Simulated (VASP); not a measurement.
# Al2Ru: single point with r2SCAN

Crystal: Al2Ru.

```
CELL_PARAMETERS angstrom
-1.58076 1.59698 4.25582
1.54638 -1.54672 4.22454
1.56145 1.52740 -4.23725
ATOMIC_POSITIONS crystal
Al 0.63676 0.68697 0.01611
Al 0.31209 0.36472 0.02644
Ru 0.00039 0.99381 0.02013
```

```yaml
Program: VASP 6.6.1
Task: single point
Functional: r2SCAN
Potentials_or_basis: VASP PAW PBE potentials, release 64 (Al, Ru_sv)
Cutoff: 660 eV
k_mesh: 1 × 1 × 1
Occupations: gaussian, width 0.1 eV
Spin: no spin polarisation
Dipole_correction: no
Second_run: valence_matched
Further_INCAR_settings: ALGO = Normal; EDIFF = 1e-06; NBANDS = 18
```

* Pressure: 7.7 GPa
* Largest force: 4.011 eV/Å
* Band gap on the k mesh: 1.83 eV

Forces on the atoms (eV/Å):
```
Al  -0.116  0.363 -3.897
Al  -0.286  0.027  4.001
Ru   0.402 -0.391 -0.104
```

Stress tensor (GPa, compression positive):
```
-4.42 -0.82  1.18
-0.82 -4.78 -2.68
 1.18 -2.68 32.16
```

Levels at points of the mesh, in eV from the valence-band top:
| k point | band 8 | band 9 | band 10 | band 11 | band 12 | band 13 | band 14 | band 15 |
| --- | --- | --- | --- | --- | --- | --- | --- | --- |
| (0.00, 0.00, 0.00) | -3.21 | -2.72 | -2.58 | 0.00 | 1.83 | 2.79 | 4.18 | 4.35 |

Run time: 27 s on 1 thread of Intel(R) Xeon(R) Platinum 8488C (Sapphire Rapids), with other jobs on the host, peak memory 0.24 GiB.

Caveat: the k points lie up to 2.87 Å⁻¹ apart; the PAW data sets were made with another functional, which shifts forces and pressure a little. r2SCAN opens gaps a little over a GGA but as a rule still falls short of measured ones.
